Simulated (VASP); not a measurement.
Write the native input for VASP 6.6.1 that does the following.

```yaml
Task: single point
Functional: PBE
Dispersion: D3(BJ)
Potentials_or_basis: VASP PAW PBE potentials, release 64 (Sn_d, O)
Cutoff: 520 eV
k_mesh: 7 × 8 × 1
Occupations: gaussian, width 0.05 eV
Spin: no spin polarisation
Dipole_correction: yes
Further_INCAR_settings: ALGO = Normal; EDIFF = 1e-06; NBANDS = 50; NELMDL = -8
```

The structure of SnO lies in POSCAR:

```
SnO
1.0
    3.9397257363      0.0000000000      0.0000000000
    0.0000000000      3.3762903393      0.0000000000
    0.0000000000      0.0000000000     22.8268120960
Sn O
4 4
Direct
    0.1289479772      0.2500000000      0.3138154385
    0.6289479772      0.7500000000      0.1971365945
    1.2956146439      1.0833333333      0.5969651846
    0.7956146439      0.5833333333      0.4802863405
    0.4310520228      0.7500000000      0.2846288094
   -0.0689479772      0.2500000000      0.2263232236
    0.9935105983      0.5833333333      0.5677785554
    1.4935105983      1.0833333333      0.5094729697
```

This cell differs from its parent crystal: layers slid over each other.

These files were run (other wordings do the same):

INCAR

```
SYSTEM = SnO
PREC     = Accurate       ! precision mode
ENCUT    = 520            ! plane-wave cutoff, eV
EDIFF    = 1E-6           ! SCF threshold, eV
ISMEAR   = 0              ! smearing method
SIGMA    = 0.05           ! smearing width, eV
LREAL    = .False.        ! projectors in reciprocal space
LASPH    = .True.         ! aspherical terms in the spheres
NELM     = 120            ! most SCF steps
ALGO     = Normal         ! electronic algorithm
ISIF     = 2              ! what is computed and relaxed
LWAVE    = .False.        ! write WAVECAR
LCHARG   = .False.        ! write CHGCAR
LDIPOL   = .True.       
IDIPOL   = 3            
DIPOL    = 0.5 0.5 0.397
GGA      = PE             ! functional
IVDW     = 12             ! dispersion correction
NBANDS   = 50             ! bands
GGA_COMPAT= .False.      
NELMDL   = -8
```

KPOINTS

```
regular mesh
0
Gamma
  7 8 1
  0 0 0
```

Potentials or basis: VASP PAW PBE potentials, release 64 (Sn_d, O).

The run is started by

```console
$ cat potpaw_PBE.64/Sn_d/POTCAR potpaw_PBE.64/O/POTCAR > POTCAR
$ mpirun -np 1 vasp_std > vasp.out
```

It gave:

```yaml
Largest_force: 0.119 eV/Å
Band_gap_on_the_k_mesh: 2.16 eV (least direct gap 2.50 eV)
Dispersion_energy_per_atom: -0.169 eV
```

Caveat: the cell differs from its parent crystal (layers slid over each other); spin-orbit coupling is left out, which moves the levels of the heavy elements.

Wall time 22 min on 1 thread of Intel Xeon 8259CL (shared host), peak memory 0.61 GiB.
